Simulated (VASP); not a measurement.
Input of a VASP 6.6.1 run:

File INCAR:

```
  PREC = Accurate
  ENCUT = 520
  EDIFF = 1E-6
  ISMEAR = 0
  SIGMA = 0.03
  LREAL = Auto
  LASPH = T
  NELM = 120
  ALGO = Normal
  ISIF = 2
  LWAVE = F
  LCHARG = T
  GGA = CA
  LELF = T
  LVHAR = T
  NBANDS = 236
  GGA_COMPAT = F
  NELMDL = -8
```

The input KPOINTS:

```
Automatic mesh
0
Gamma
  1 1 1
```

File POSCAR:

```
Hf18H2O37
1.0
   10.7763070000      0.0000000000      0.0000000000
    5.3881540000      9.3325560000      0.0000000000
    0.0000000000      0.0000000000     19.8994090000
Hf O H
18 37 2
Direct
    0.8888890000      0.2222220000      0.1624790000
    0.2222220000      0.2222220000      0.1624790000
    0.5555560000      0.2222220000      0.1624790000
    0.8888890000      0.5555560000      0.1624790000
    0.2222220000      0.5555560000      0.1624790000
    0.5555560000      0.5555560000      0.1624790000
    0.8888890000      0.8888890000      0.1624790000
    0.2222220000      0.8888890000      0.1624790000
    0.5555560000      0.8888890000      0.1624790000
   -0.0048578900      0.0028482100      0.3051041300
    0.3353334900      0.0028489000      0.3051025600
    0.6671652000     -0.0009863600      0.3038539900
   -0.0004513700      0.3342295400      0.3052976600
    0.3325217300      0.3277545800      0.3049682900
    0.6730516300      0.3277767200      0.3049629700
    0.0000622800      0.6668779100      0.3052117200
    0.3218366100      0.6896602200      0.3105138700
    0.6664097800      0.6669030100      0.3052115300
    0.1092711300      0.4441303500      0.3441359600
    0.4806365700      0.3720431700      0.3629247500
    0.7799257500      0.4441300900      0.3441378400
    0.0951502900      0.7907923500      0.3426757900
    0.4473807400      0.7908057400      0.3427001500
    0.7790281700      0.7752524100      0.3450754500
    0.1093222100      0.1146781200      0.3443463000
    0.4442635500      0.1075303400      0.3440628500
    0.7815422700      0.1075204100      0.3440635900
    0.0000000000      0.0000000000      0.1993260000
    0.3333330000      0.0000000000      0.1993260000
    0.6666670000      0.0000000000      0.1993260000
    0.0000000000      0.3333330000      0.1993260000
    0.3333330000      0.3333330000      0.1993260000
    0.6666670000      0.3333330000      0.1993260000
    0.0000000000      0.6666670000      0.1993260000
    0.3333330000      0.6666670000      0.1993260000
    0.6666670000      0.6666670000      0.1993260000
    0.8876772600      0.2235394400      0.2674214500
    0.2221105500      0.2235371300      0.2674223900
    0.5559382300      0.2214594500      0.2658762300
    0.8882209100      0.5568884300      0.2671384000
    0.2353736000      0.5514937100      0.2740298700
    0.5464736200      0.5514905000      0.2740211600
    0.8846677300      0.8892476900      0.2662296900
    0.2204321900      0.8924878700      0.2690515500
    0.5594030700      0.8892489200      0.2662308500
    0.7777780000      0.7777780000      0.1256320000
    0.1111110000      0.7777780000      0.1256320000
    0.4444440000      0.7777780000      0.1256320000
    0.7777780000      0.1111110000      0.1256320000
    0.1111110000      0.1111110000      0.1256320000
    0.4444440000      0.1111110000      0.1256320000
    0.7777780000      0.4444440000      0.1256320000
    0.1111110000      0.4444440000      0.1256320000
    0.4444440000      0.4444440000      0.1256320000
    0.3579961000      0.6174844400      0.4073675300
    0.3296219700      0.6761200400      0.4473009000
    0.4396349900      0.4542057300      0.3958903500
```

Potentials or basis: VASP PAW LDA potentials, release 64 (Hf_pv, O, H).

The run is started by

```console
$ cat potpaw_LDA.64/Hf_pv/POTCAR potpaw_LDA.64/O/POTCAR potpaw_LDA.64/H/POTCAR > POTCAR
$ mpirun -np 1 vasp_gam > vasp.out
```

Q: Predict the largest force.

A: 1.664 eV/Å.

Q: Estimate the band gap on the k mesh.

A: 4.14 eV.

Forces on the atoms (eV/Å):
```
Hf  -0.044 -0.006  0.702
Hf   0.045 -0.006  0.703
Hf   0.000 -0.061  0.692
Hf   0.000 -0.059  0.837
Hf   0.770  0.122  1.470
Hf  -0.769  0.122  1.470
Hf  -0.098  0.148  0.709
Hf   0.001 -0.491  0.912
Hf   0.098  0.147  0.710
Hf  -0.068 -0.043 -0.515
Hf   0.069 -0.042 -0.514
Hf   0.003 -0.018 -0.625
Hf   0.001 -0.001 -0.546
Hf   0.059 -0.099 -0.468
Hf  -0.059 -0.100 -0.468
Hf  -0.059  0.062 -0.531
Hf  -0.001  0.088 -0.039
Hf   0.060  0.061 -0.531
O   -0.026 -0.016 -0.617
O    0.002 -0.357 -0.826
O    0.028 -0.017 -0.615
O    0.039  0.041 -0.572
O   -0.044  0.045 -0.574
O    0.004 -0.023 -0.627
O   -0.001  0.052 -0.606
O   -0.062 -0.004 -0.640
O    0.061 -0.004 -0.641
O   -0.015 -0.018  0.312
O    0.012 -0.017  0.315
O    0.004  0.135 -0.155
O   -0.001 -0.030  0.302
O   -0.194  0.157  0.199
O    0.196  0.153  0.197
O    0.614 -0.379  0.622
O   -0.002  0.445 -0.320
O   -0.609 -0.381  0.622
O   -0.044  0.002 -0.041
O    0.043  0.001 -0.044
O   -0.002 -0.031 -0.119
O   -0.003  0.000 -0.068
O   -0.076 -0.003 -0.061
O    0.072 -0.002 -0.063
O   -0.023  0.017 -0.077
O    0.001 -0.101 -0.005
O    0.015  0.017 -0.077
O    0.000 -0.109  0.154
O   -0.091 -0.004  0.051
O    0.092 -0.008  0.053
O    0.078  0.007  0.112
O   -0.003  0.038  0.080
O   -0.074  0.013  0.113
O    0.003  0.024  0.092
O    0.001  0.022  0.091
O   -0.003  0.042  0.028
O   -0.004 -0.136 -1.085
H    0.004  0.157  0.267
H    0.000  0.449  0.250
```

Caveat: the k points lie up to 0.67 Å⁻¹ apart; spin-orbit coupling is left out, which moves the levels of the heavy elements.

Cost: the LDA single point behind this (57 atoms in its input) needed 41 min of wall time on one MPI rank of AMD EPYC 7R13. The host was shared, so the time is rough.
